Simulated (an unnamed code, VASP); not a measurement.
# Two plane-wave programs on Gd

```
CELL_PARAMETERS angstrom
3.48415 0.00000 0.00000
-1.74208 3.01737 0.00000
0.00000 0.00000 5.58672
ATOMIC_POSITIONS crystal
Gd 0.33333 0.66667 0.25000
Gd 0.66667 0.33333 0.75000
```

Alike in both runs: task single point; functional LDA; k mesh 10 × 10 × 6; occupations gaussian, width 0.1 eV; collinear spin.

|  | VASP | unnamed code |
| --- | --- | --- |
| version | VASP 6.6.1 | unnamed code |
| potentials or method | VASP PAW PBE potentials, release 64 (Gd) | plane waves (420 eV) with PAW, scalar-relativistic |
| plane-wave cutoff (eV) | 520 | 420 |
| valence electrons in the cell | 36 | 36 |

|  | VASP | unnamed code | unnamed code less VASP |
| --- | --- | --- | --- |
| pressure (GPa) | 0.0 | 0.0 | +0.02 |
| net moment per atom (μB) | 7.32 | 7.44 | +0.121 |
| size of the moment on the site where the two differ most (μB) | 6.89 | 7.23 | +0.336 |

The net moments are unlike, so the other rows may belong to different states. VASP's potentials were made for PBE, not for LDA, and the unnamed code warns of the same on its side. LDA's correlation is that of Perdew and Zunger in VASP and of Perdew and Wang (1992) in the unnamed code. Site moments also hang on the region over which each program counts them.

Neither program's run includes spin-orbit coupling.

Cost of the runs:

|  | VASP | unnamed code |
| --- | --- | --- |
| wall time | not given | 11 s |
| run on | 1 core | 2 threads |
| processor | Intel Xeon 6975P-C (Granite Rapids) | Arm Neoverse V1 |
| launch command | `mpirun -np 1 vasp_std > vasp.out` | `dft run input.yaml --threads 2 --pin off --max-ram 5120MiB --backend cpu --events-out ev --progress --plain --runs-dir out` |

Each run was timed once on a host shared with other jobs, which can slow it. A run may also have computed things that aren't shown. The unnamed code was a development build. These times show the scale of the cost.
